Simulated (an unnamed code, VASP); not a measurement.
# MgI: VASP beside the unnamed code

```
CELL_PARAMETERS angstrom
4.66100 0.00000 0.00000
-2.33050 4.03654 0.00000
0.00000 0.00000 7.66881
ATOMIC_POSITIONS crystal
Mg 0.33333 0.66667 0.37313
Mg 0.66667 0.33333 0.87313
I 0.33333 0.66667 0.00000
I 0.66667 0.33333 0.50000
```

Alike in both runs: task relaxation of cell and atoms; functional PBE; k mesh 6 × 6 × 2; occupations gaussian, width 0.1 eV; no spin polarisation.

```csv
,VASP,unnamed code
version,VASP 6.6.1,unnamed code
potentials or method,"VASP PAW PBE potentials, release 64 (Mg, I), cutoff 600 eV","scalar-relativistic, plane waves, PAW"
valence electrons in the cell,18,54
```

|  | VASP | unnamed code | unnamed code less VASP |
| --- | --- | --- | --- |
| gap on the k mesh at the Fermi level, each at its own relaxed structure (eV) | none | none | - |
| relaxed volume (Å³/atom) | 47.64 | 47.46 | -0.181 |
| relaxed cell length with the largest relative difference (Å) | 8.408 | 8.367 | -0.0416 |

A gap of «none» marks a metal or a gap that the smearing closes. VASP's potentials hold 18 valence electrons a cell and the unnamed code's 54, so a difference there can come from the potentials and not from the codes.

The k mesh is coarse, so the values compare programs but aren't converged. Spin-orbit coupling is off throughout. Noted on VASP's run: the volume moved by over 15 %.

Time and hardware:

|  | VASP | unnamed code |
| --- | --- | --- |
| wall time | not given | 42 s |
| run on | 1 core | 1 thread |
| processor | Intel Xeon 8259CL | Arm Neoverse V1 |
| launch command | `mpirun -np 1 vasp_std > vasp.out` | `dft run input.yaml --threads 1 --pin off --max-ram 2048MiB --backend cpu --events-out ev --progress --plain --runs-dir out` |

Each run was timed once on a shared host, so it is rough. The unnamed code's time covers its whole relaxation, of 5 steps. The unnamed code was a development build.
